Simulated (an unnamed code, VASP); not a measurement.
**LiGeH3: VASP beside the unnamed code**

The input INCAR:

```
PREC = Accurate
ENCUT = 600
EDIFF = 1E-6
ISMEAR = 0
SIGMA = 0.1
LREAL = False
LASPH = True
NELM = 100
ALGO = Normal
ISIF = 3
LWAVE = False
LCHARG = False
GGA = PE
IBRION = 2
NSW = 90
EDIFFG = -0.04
```

File KPOINTS:

```
regular mesh
0
Gamma
  6 6 6
```

POSCAR

```
LiGeH3
1.0
    3.2072046000      0.0000000000      0.0000000000
    0.0000000000      3.2072046000      0.0000000000
    0.0000000000      0.0000000000      3.2072046000
Li Ge H
1 1 3
Direct
    0.5000000000      0.5000000000      0.5000000000
    0.0000000000      0.0000000000      0.0000000000
    0.5000000000      0.0000000000      0.0000000000
    0.0000000000      0.5000000000      0.0000000000
    0.0000000000      0.0000000000      0.5000000000
```

Input for the unnamed code:

```yaml
crystal:
  lattice:
    - [3.2072046, 0.0, 0.0]
    - [0.0, 3.2072046, 0.0]
    - [0.0, 0.0, 3.2072046]
  atoms:
    - { symbol: Li, position: [0.5, 0.5, 0.5] }
    - { symbol: Ge, position: [0.0, 0.0, 0.0] }
    - { symbol: H, position: [0.5, 0.0, 0.0] }
    - { symbol: H, position: [0.0, 0.5, 0.0] }
    - { symbol: H, position: [0.0, 0.0, 0.5] }
basis:
  ecutwfc: 420
kpoints:
  mp_grid: { grid: [6, 6, 6] }
hamiltonian:
  xc: pbe
scf:
  occupations: { method: gaussian, width: 0.1 }
  lower_state_search: "off"
output:
  forces: true
  stress: true
  eigenvalues: true
relax:
  adjacent_minimum: "off"
  f_tol: 0.04
  max_steps: 70
  cell: { stress_tol: 0.4 }
```

Alike in both runs: task relaxation of cell and atoms; functional PBE; k mesh 6 × 6 × 6; occupations gaussian, width 0.1 eV; no spin polarisation.

|  | VASP | unnamed code |
| --- | --- | --- |
| version | VASP 6.6.1 | unnamed code |
| potentials or method | VASP PAW PBE potentials, release 64 (Li_sv, Ge_d, H), cutoff 600 eV | scalar-relativistic, plane waves, PAW |
| valence electrons in the cell | 20 | 20 |

```tsv
	VASP	unnamed code	unnamed code less VASP
gap on the k mesh at the Fermi level, each at its own relaxed structure (eV)	none	none	-
relaxed volume (Å³/atom)	11.27	11.30	+0.026
relaxed cell length with the largest relative difference (Å)	3.834	3.837	+0.0030
```

A gap of «none» marks a metal or a gap that the smearing closes.

Noted on VASP's run: the cutoff is short for stress, so the pressure is rough; the volume moved by over 15 %.

Run times:

|  | VASP | unnamed code |
| --- | --- | --- |
| wall time | not given | 12 s |
| run on | 1 core | 1 thread |
| processor | Intel Xeon Platinum 8488C (Sapphire Rapids) | Arm Neoverse V1 |
| launch command | `mpirun -np 1 vasp_std > vasp.out` | `dft run input.yaml --threads 1 --pin off --max-ram 2560MiB --backend cpu --events-out ev --progress --plain --runs-dir out` |

Each run was timed once on a host shared with other jobs, which can slow it. The unnamed code's time covers its whole relaxation, of 10 steps. The unnamed code was a development build. These times show the scale of the cost.
